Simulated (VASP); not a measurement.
# GaN in VASP: a series of runs

Runs on GaN. Level: PBE+D3(BJ). Tasks: single point.

All numbers are computed with VASP 6.6.1; they aren't measurements. Logs are shortened: lines on timing, memory, paths and dates and some standing lists are left out, and cuts for length are marked.

## Step 1: The cell of the first run

The cell holds a slab with vacuum, 4 atoms: a = 3.207 Å, b = 3.207 Å, c = 17.500 Å, α = 90.00°, β = 90.00°, γ = 120.00°.

## Step 2: Single point, PBE+D3(BJ)

INCAR reads:

```
  PREC = Accurate
  ENCUT = 520
  EDIFF = 1E-6
  ISMEAR = 0
  SIGMA = 0.05
  LREAL = False
  LASPH = True
  NELM = 120
  ALGO = Normal
  ISIF = 2
  LWAVE = False
  LCHARG = False
  LDIPOL = True
  IDIPOL = 3
  DIPOL = 0.5 0.5 0.409
  GGA = PE
  IVDW = 12
  NBANDS = 26
  GGA_COMPAT = False
  NELMDL = -8
```

KPOINTS reads:

```
regular mesh
0
Gamma
  9 9 1
```

POSCAR reads:

```
GaN
1.0
    3.2065728684      0.0000000000      0.0000000000
   -1.6032864342      2.7769735631      0.0000000000
    0.0000000000      0.0000000000     17.5000000000
Ga N
2 2
Direct
    0.3333333333      0.6666666667      0.2571428571
    0.3333333333      0.6666666667      0.5600000000
    0.6666666667      0.3333333333      0.2571428571
    0.6666666667      0.3333333333      0.5600000000
```

Potentials or basis: VASP PAW PBE potentials, release 64 (Ga_d, N).

Started as:

```console
> cat potpaw_PBE.64/Ga_d/POTCAR potpaw_PBE.64/N/POTCAR > POTCAR
> mpirun -np 1 vasp_std > vasp.out
```

OUTCAR:

```text
PREC = Accurate
   ENCUT = 520
   EDIFF = 1E-6
   ISMEAR = 0
   LREAL = False
   LASPH = True
   NELM = 120
   ISIF = 2
   GGA = PE
   IVDW = 12
   NELMDL = -8
 IVDW          = 12

 ion  position               nearest neighbor table
   1  0.333  0.667  0.257-   3 1.85   3 1.85   3 1.85
   2  0.333  0.667  0.560-   4 1.85   4 1.85   4 1.85
   3  0.667  0.333  0.257-   1 1.85   1 1.85   1 1.85
   4  0.667  0.333  0.560-   2 1.85   2 1.85   2 1.85

  LATTYP: Found a hexagonal cell.
 ALAT       =     3.2065728684
 C/A-ratio  =     5.4575400960

  Lattice vectors:

 A1 = (   3.2065728684,   0.0000000000,   0.0000000000)
 A2 = (  -1.6032864342,   2.7769735631,   0.0000000000)
 A3 = (   0.0000000000,   0.0000000000,  17.5000000000)

Analysis of symmetry for initial positions (statically):
=====================================================================
 Subroutine PRICEL returns:
 Original cell was already a primitive cell.

 Routine SETGRP: Setting up the symmetry group for a
 hexagonal supercell.

 Subroutine GETGRP returns: Found 12 space group operations
 (whereof  6 operations were pure point group operations)
 out of a pool of 24 trial point group operations.

The static configuration has the point symmetry C_3v.
 The point group associated with its full space group is D_3h.

Analysis of symmetry for dynamics (positions and initial velocities):
=====================================================================
 Subroutine PRICEL returns:
 Original cell was already a primitive cell.

 Routine SETGRP: Setting up the symmetry group for a
 hexagonal supercell.

 Subroutine GETGRP returns: Found 12 space group operations
 (whereof  6 operations were pure point group operations)
 out of a pool of 24 trial point group operations.

The dynamic configuration has the point symmetry C_3v.
 The point group associated with its full space group is D_3h.

 Subroutine INISYM returns: Found 12 space group operations
 (whereof  6 operations are pure point group operations),
 and found     1 'primitive' translations

----------------------------------------------------------------------------------------

                                     Primitive cell

  volume of cell :     155.8299

  direct lattice vectors                    reciprocal lattice vectors
     3.206572868  0.000000000  0.000000000     0.311859434  0.180052128  0.000000000
    -1.603286434  2.776973563  0.000000000     0.000000000  0.360104256  0.000000000
     0.000000000  0.000000000 17.500000000     0.000000000  0.000000000  0.057142857

  length of vectors
     3.206572868  3.206572868 17.500000000     0.360104256  0.360104256  0.057142857

  position of ions in fractional coordinates (direct lattice)
     0.333333333  0.666666667  0.257142857
     0.333333333  0.666666667  0.560000000
     0.666666667  0.333333333  0.257142857
     0.666666667  0.333333333  0.560000000

  ion indices of the primitive-cell ions
   primitive index   ion index
                 1           1
                 2           2
                 3           3
                 4           4

----------------------------------------------------------------------------------------

 KPOINTS: regular mesh

Automatic generation of k-mesh.
 Grid dimensions read from file:
 generate k-points for:    9    9    1

 Generating k-lattice:

  Cartesian coordinates                     Fractional coordinates (reciprocal lattice)
     0.034651048  0.020005792  0.000000000     0.111111111  0.000000000  0.000000000
     0.000000000  0.040011584  0.000000000     0.000000000  0.111111111  0.000000000
     0.000000000  0.000000000  0.057142857     0.000000000  0.000000000  1.000000000

  Length of vectors
     0.040011584  0.040011584  0.057142857

  Shift w.r.t. Gamma in fractional coordinates (k-lattice)
     0.000000000  0.000000000  0.000000000

 Subroutine IBZKPT returns following result:
 ===========================================

 Found     12 irreducible k-points:

 Following reciprocal coordinates:
            Coordinates               Weight
  0.000000  0.000000  0.000000      1.000000
  0.111111  0.000000  0.000000      6.000000
  0.222222  0.000000  0.000000      6.000000
  0.333333 -0.000000  0.000000      6.000000
  0.444444  0.000000  0.000000      6.000000
  0.111111  0.111111  0.000000      6.000000
  0.222222  0.111111  0.000000     12.000000
  0.333333  0.111111  0.000000     12.000000
  0.444444  0.111111  0.000000      6.000000
  0.222222  0.222222  0.000000      6.000000
  0.333333  0.222222  0.000000     12.000000
  0.333333  0.333333  0.000000      2.000000
   k-points           NKPTS =     12   k-points in BZ     NKDIM =     12   number of bands    NBANDS=     26
   number of dos      NEDOS =    301   number of ions     NIONS =      4
   total plane-waves  NPLWV =  80640
   dimension x,y,z NGX =    24 NGY =   24 NGZ =  140
   dimension x,y,z NGXF=    48 NGYF=   48 NGZF=  280
   ions per type =               2   2
   NGX,Y,Z   is equivalent  to a cutoff of  12.44, 12.44, 13.30 a.u.
   NGXF,Y,Z  is equivalent  to a cutoff of  24.89, 24.89, 26.60 a.u.
 SYSTEM =  unknown system
   PREC   = accura    normal or accurate (medium, high low for compatibility)
   ISTART =      0    job   : 0-new  1-cont  2-samecut
   ICHARG =      2    charge: 1-file 2-atom 10-const
   ISPIN  =      1    spin polarized calculation?
   LNONCOLLINEAR =      F non collinear calculations
   LSORBIT =      F    spin-orbit coupling
   LASPH  =      T    aspherical Exc in radial PAW
   ENCUT  =  520.0 eV  38.22 Ry    6.18 a.u.   5.96  5.96 32.54*2*pi/ulx,y,z
   NELM   =    120;   NELMIN=  2; NELMDL= -8     # of ELM steps
   EDIFF  = 0.1E-05   stopping-criterion for ELM
   LREAL  =      F    real-space projection
   EDIFFG = 0.1E-04   stopping-criterion for IOM
   NSW    =      0    number of steps for IOM
   IBRION =     -1    ionic relax: 0-MD 1-quasi-New 2-CG
   NFREE  =      0    steps in history (QN), initial steepest desc. (CG)
   ISIF   =      2    stress and relaxation
   ISYM   =      2    0-nonsym 1-usesym 2-fastsym
   POTIM  = 0.5000    time-step for ionic-motion
   TEBEG  =    0.0;   TEEND  =   0.0 temperature during run
   PSTRESS=    0.0 pullay stress
   NELECT =      36.0000    total number of electrons
   NUPDOWN=      -1.0000    fix difference up-down
   EMIN   =  10.00;   EMAX   =-10.00  energy-range for DOS
   EFERMI =   0.00;   METHOD = LEGACY
   ISMEAR =     0;   SIGMA  =   0.05  broadening in eV -4-tet -1-fermi 0-gaus
   EFERMI_NEDOS =   21; number of points for ismear=-14 and -15
   IALGO  =     38    algorithm
   IMIX   =      4    mixing-type and parameters
     AMIX     =   0.40;   BMIX     =  1.00
     AMIX_MAG =   1.60;   BMIX_MAG =  1.00
  volume/ion in A,a.u.               =      38.96       262.90
  Fermi-wavevector in a.u.,A,eV,Ry     =   1.004520  1.898268 13.729107  1.009061
  Thomas-Fermi vector in A             =   2.137141
   LORBIT       =      0    0 simple, 1 ext, 2 COOP (PROOUT), +10 PAW based schemes
   GGA     = PE    functional components
   LHFCALC =     F    Hartree Fock is set to
   AEXX    =    0.0000 exact exchange contribution
   IVDW    =    12    specifies the selected vdW correction
   LEPSILON=     F    determine dielectric tensor
   LRPA    =     F    only Hartree local field effects (RPA)
 non-spin polarized calculation
 Gauss-broadening in eV      SIGMA  =   0.05
  energy-cutoff  :      520.00
  volume of cell :      155.83
 maximum number of plane-waves:      4254
 NGX is ok and might be reduce to    24
   NGX = 11   NGY = 11   NGZ = 65

 number of electron      35.9999991 magnetization

 dipolmoment           0.000000      0.000000     -0.000000 electrons x Angstroem

 Free energy of the ion-electron system (eV)
  ---------------------------------------------------
  ext. energy  EPLUGINS =         0.00000000
  ---------------------------------------------------
  free energy    TOTEN  =       -22.91211765 eV

  energy without entropy =      -22.91211765  energy(sigma->0) =      -22.91211765

 E-fermi :  -2.0483     XC(G=0):  -4.6886

 val. band max:       -2.2737153287   @ k =   0.3333   0.3333   0.0000
 cond. band min:      -0.2938024852   @ k =   0.0000   0.0000   0.0000
 fundamental gap:      1.9799128435
 Fermi energy:        -2.0483436667

 k-point     1 :       0.0000    0.0000    0.0000
  band No.  band energies     occupation
      1     -17.5752      2.00000
      2     -17.5740      2.00000
      3     -15.6487      2.00000
      4     -15.6487      2.00000
      5     -15.6487      2.00000
      6     -15.6487      2.00000
[... 18 lines left out ...]
     25       5.3362      0.00000
     26       7.1759      0.00000

 k-point     2 :       0.1111    0.0000    0.0000
  band No.  band energies     occupation
      1     -17.4829      2.00000
      2     -17.4818      2.00000
      3     -15.6546      2.00000
      4     -15.6546      2.00000
      5     -15.6142      2.00000
      6     -15.6142      2.00000
[... 18 lines left out ...]
     25       5.2820      0.00000
     26       7.3782      0.00000

 k-point     3 :       0.2222    0.0000    0.0000
  band No.  band energies     occupation
      1     -17.2627      2.00000
      2     -17.2619      2.00000
      3     -15.6516      2.00000
      4     -15.6515      2.00000
      5     -15.5247      2.00000
      6     -15.5247      2.00000
[... 224 lines left out ...]
 k-point    11 :       0.3333    0.2222    0.0000
  band No.  band energies     occupation
      1     -16.8762      2.00000
      2     -16.8758      2.00000
      3     -15.6222      2.00000
      4     -15.6219      2.00000
      5     -15.5137      2.00000
      6     -15.5135      2.00000
[... 18 lines left out ...]
     25       6.6464      0.00000
     26       7.6361      0.00000

 k-point    12 :       0.3333    0.3333    0.0000
  band No.  band energies     occupation
      1     -16.8423      2.00000
      2     -16.8420      2.00000
      3     -15.6275      2.00000
      4     -15.6272      2.00000
      5     -15.5101      2.00000
      6     -15.5099      2.00000
[... 18 lines left out ...]
     25       6.9647      0.00000
     26       7.7171      0.00000

------------------------ aborting loop because EDIFF is reached ----------------------------------------

 vacuum level on the upper side and lower side of the slab       (xc-potential included)        -0.013        -0.009

 Edisp (eV)   -0.40530

 E8    (eV) :    -0.1657

  FORCE on cell =-STRESS in cart. coord.  units (eV):
  Direction    XX          YY          ZZ          XY          YZ          ZX
  --------------------------------------------------------------------------------------
  -------------------------------------------------------------------------------------
  Total      -0.16931    -0.16931    -0.22706     0.00000     0.00000     0.00000
  in kB      -1.74082    -1.74082    -2.33454     0.00000     0.00000     0.00000
  external pressure =       -1.94 kB  Pullay stress =        0.00 kB

 VOLUME and BASIS-vectors are now :
 -----------------------------------------------------------------------------
  energy-cutoff  :      520.00
  volume of cell :      155.83
      direct lattice vectors                 reciprocal lattice vectors
     3.206572868  0.000000000  0.000000000     0.311859434  0.180052128  0.000000000
    -1.603286434  2.776973563  0.000000000     0.000000000  0.360104256  0.000000000
     0.000000000  0.000000000 17.500000000     0.000000000  0.000000000  0.057142857

 POSITION                                       TOTAL-FORCE (eV/Angst)
 -----------------------------------------------------------------------------------
     -0.00000      1.85132      4.50000         0.000000      0.000000      0.029675
     -0.00000      1.85132      9.80000         0.000000      0.000000     -0.029675
      1.60329      0.92566      4.50000        -0.000000      0.000000      0.005875
      1.60329      0.92566      9.80000         0.000000     -0.000000     -0.005875
 -----------------------------------------------------------------------------------
    total drift:                                0.000012     -0.000007      0.000140

  FREE ENERGIE OF THE ION-ELECTRON SYSTEM (eV)
  ---------------------------------------------------
  free  energy   TOTEN  =       -23.3174212992 eV

  energy  without entropy=      -23.3174212992  energy(sigma->0) =      -23.31742130

 vacuum level on the upper side and lower side of the slab         2.965         2.990
```

It took 60 s on 1 thread of Intel Xeon 8481C, shared host; peak memory 0.27 GiB.

Results:

* Free energy: -23.3174 eV
* Largest force: 0.030 eV/Å
* Band gap on the k mesh: 1.98 eV (least direct gap 2.30 eV)
* Dispersion energy per atom: -0.101 eV

Forces on the atoms (eV/Å):
```
Ga   0.000  0.000  0.030
Ga   0.000  0.000 -0.030
N    0.000  0.000  0.006
N    0.000  0.000 -0.006
```

## Step 3: Single point, PBE+D3(BJ)

INCAR, as its differences from that of step 2:

```diff
@@ -14,3 +14,3 @@
   IDIPOL = 3
-  DIPOL = 0.5 0.5 0.409
+  DIPOL = 0.5 0.5 0.391
   GGA = PE
```

KPOINTS is that of step 2.

POSCAR reads:

```
GaN
1.0
    3.2065728684      0.0000000000      0.0000000000
   -1.6032864342      2.7769735631      0.0000000000
    0.0000000000      0.0000000000     17.5000000000
Ga N
2 2
Direct
    0.3333333333      0.6666666667      0.2571428571
    0.3333333333      0.6666666667      0.5257142857
    0.6666666667      0.3333333333      0.2571428571
    0.6666666667      0.3333333333      0.5257142857
```

Potentials or basis: VASP PAW PBE potentials, release 64 (Ga_d, N).

Started as:

```console
> cat potpaw_PBE.64/Ga_d/POTCAR potpaw_PBE.64/N/POTCAR > POTCAR
> mpirun -np 1 vasp_std > vasp.out
```

Wall time 2.2 min (1 thread of Intel Xeon (Emerald Rapids), shared host); peak memory 0.27 GiB.

It converged, with:

* Free energy: -23.3430 eV
* Largest force: 0.044 eV/Å
* Band gap on the k mesh: 1.89 eV (least direct gap 2.23 eV)
* Dispersion energy per atom: -0.108 eV

Forces in eV/Å, atoms in the order of the input:
```
Ga   0.000  0.000  0.044
Ga   0.000  0.000 -0.044
N    0.000  0.000  0.005
N    0.000  0.000 -0.005
```

Levels at points of the mesh, in eV from the valence-band top:
| k point | band 14 | band 15 | band 16 | band 17 | band 18 | band 19 | band 20 | band 21 | band 22 | band 23 |
| --- | --- | --- | --- | --- | --- | --- | --- | --- | --- | --- |
| (0.00, 0.00, 0.00) | -2.48 | -0.35 | -0.35 | -0.34 | -0.34 | 1.89 | 2.48 | 4.72 | 5.16 | 5.76 |

## Step 4: Single point, PBE+D3(BJ)

INCAR reads:

```
PREC = Accurate
ENCUT = 520
EDIFF = 1E-6
ISMEAR = 0
SIGMA = 0.05
LREAL = F
LASPH = T
NELM = 120
ALGO = Normal
ISIF = 2
LWAVE = F
LCHARG = F
LDIPOL = T
IDIPOL = 3
DIPOL = 0.5 0.5 0.365
GGA = PE
IVDW = 12
NBANDS = 26
GGA_COMPAT = F
NELMDL = -8
```

KPOINTS reads:

```
Automatic mesh
0
Gamma
  9 9 1
```

POSCAR reads:

```
GaN
1.0
    3.2065728684      0.0000000000      0.0000000000
   -1.6032864342      2.7769735631      0.0000000000
    0.0000000000      0.0000000000     17.5000000000
Ga N
2 2
Direct
    0.3333333333      0.6666666667      0.2571428571
    0.3333333333      0.6666666667      0.4725714286
    0.6666666667      0.3333333333      0.2571428571
    0.6666666667      0.3333333333      0.4725714286
```

Potentials or basis: VASP PAW PBE potentials, release 64 (Ga_d, N).

Started as:

```console
> cat potpaw_PBE.64/Ga_d/POTCAR potpaw_PBE.64/N/POTCAR > POTCAR
> mpirun -np 1 vasp_std > vasp.out
```

OUTCAR:

```text
PREC = Accurate
   ENCUT = 520
   EDIFF = 1E-6
   ISMEAR = 0
   LREAL = F
   LASPH = T
   NELM = 120
   ISIF = 2
   GGA = PE
   IVDW = 12
   NELMDL = -8
 IVDW          = 12

 ion  position               nearest neighbor table
   1  0.333  0.667  0.257-   3 1.85   3 1.85   3 1.85
   2  0.333  0.667  0.473-   4 1.85   4 1.85   4 1.85
   3  0.667  0.333  0.257-   1 1.85   1 1.85   1 1.85
   4  0.667  0.333  0.473-   2 1.85   2 1.85   2 1.85

  LATTYP: Found a hexagonal cell.
 ALAT       =     3.2065728684
 C/A-ratio  =     5.4575400960

  Lattice vectors:

 A1 = (   3.2065728684,   0.0000000000,   0.0000000000)
 A2 = (  -1.6032864342,   2.7769735631,   0.0000000000)
 A3 = (   0.0000000000,   0.0000000000,  17.5000000000)

Analysis of symmetry for initial positions (statically):
=====================================================================
 Subroutine PRICEL returns:
 Original cell was already a primitive cell.

 Routine SETGRP: Setting up the symmetry group for a
 hexagonal supercell.

 Subroutine GETGRP returns: Found 12 space group operations
[... 166 lines left out ...]
 cond. band min:      -0.4875335128   @ k =   0.0000   0.0000   0.0000
 fundamental gap:      1.6139318871
 Fermi energy:        -1.8860132679

 k-point     1 :       0.0000    0.0000    0.0000
  band No.  band energies     occupation
      1     -17.6072      2.00000
      2     -17.5728      2.00000
      3     -15.6689      2.00000
      4     -15.6689      2.00000
      5     -15.6680      2.00000
      6     -15.6680      2.00000
[... 337 lines left out ...]
     25       6.9425      0.00000
     26       7.8402      0.00000

------------------------ aborting loop because EDIFF is reached ----------------------------------------

 vacuum level on the upper side and lower side of the slab       (xc-potential included)        -0.145        -0.148

 Edisp (eV)   -0.50100

 E8    (eV) :    -0.2089

  FORCE on cell =-STRESS in cart. coord.  units (eV):
  Direction    XX          YY          ZZ          XY          YZ          ZX
  --------------------------------------------------------------------------------------
  -------------------------------------------------------------------------------------
  Total      -0.32456    -0.32456     0.15921     0.00000     0.00000     0.00000
  in kB      -3.33703    -3.33703     1.63698     0.00000     0.00000     0.00000
  external pressure =       -1.68 kB  Pullay stress =        0.00 kB

 VOLUME and BASIS-vectors are now :
 -----------------------------------------------------------------------------
  energy-cutoff  :      520.00
  volume of cell :      155.83
      direct lattice vectors                 reciprocal lattice vectors
     3.206572868  0.000000000  0.000000000     0.311859434  0.180052128  0.000000000
    -1.603286434  2.776973563  0.000000000     0.000000000  0.360104256  0.000000000
     0.000000000  0.000000000 17.500000000     0.000000000  0.000000000  0.057142857

 POSITION                                       TOTAL-FORCE (eV/Angst)
 -----------------------------------------------------------------------------------
     -0.00000      1.85132      4.50000        -0.000000      0.000000      0.011297
     -0.00000      1.85132      8.27000        -0.000000      0.000000     -0.011297
      1.60329      0.92566      4.50000        -0.000000     -0.000000     -0.062420
      1.60329      0.92566      8.27000         0.000000     -0.000000      0.062420
 -----------------------------------------------------------------------------------
    total drift:                                0.000012     -0.000007     -0.000356

  FREE ENERGIE OF THE ION-ELECTRON SYSTEM (eV)
  ---------------------------------------------------
  free  energy   TOTEN  =       -23.3666838237 eV

  energy  without entropy=      -23.3666838237  energy(sigma->0) =      -23.36668382

 vacuum level on the upper side and lower side of the slab         2.890         2.887
```

stdout:

```text
POSCAR found type information on POSCAR GaN
 POSCAR found :  2 types and       4 ions
 scaLAPACK will be used
 LDA part: xc-table for (Slater+PW92), standard interpolation
 POSCAR, INCAR and KPOINTS ok, starting setup
 FFT: planning ... GRIDC
 FFT: planning ... GRID_SOFT
 FFT: planning ... GRID
 WAVECAR not read
 entering main loop
```

It took 2.2 min on 1 thread of Intel Xeon (Emerald Rapids), shared host; peak memory 0.27 GiB.

Results:

| Item | Value |
| --- | --- |
| Free energy | -23.3667 eV |
| Largest force | 0.062 eV/Å |
| Band gap on the k mesh | 1.61 eV (least direct gap 2.10 eV) |
| Dispersion energy per atom | -0.125 eV |

Forces on the atoms (eV/Å):
```
Ga   0.000  0.000  0.011
Ga   0.000  0.000 -0.011
N    0.000  0.000 -0.062
N    0.000  0.000  0.062
```

## Step 5: Overview

```csv
cell,gap on the mesh (eV),largest force (eV/Å)
"as given, atomic positions A",1.98,0.03
"as given, atomic positions B",1.89,0.04
"as given, atomic positions C",1.61,0.06
```

Alike in all rows: task single point; level PBE+D3(BJ); potentials or basis VASP PAW PBE potentials, release 64 (Ga_d, N); no spin polarisation; k mesh 9 × 9 × 1; cutoff (eV) 520; smearing gaussian 0.05 eV.

Absolute energies hang on the potentials; compare differences alone.
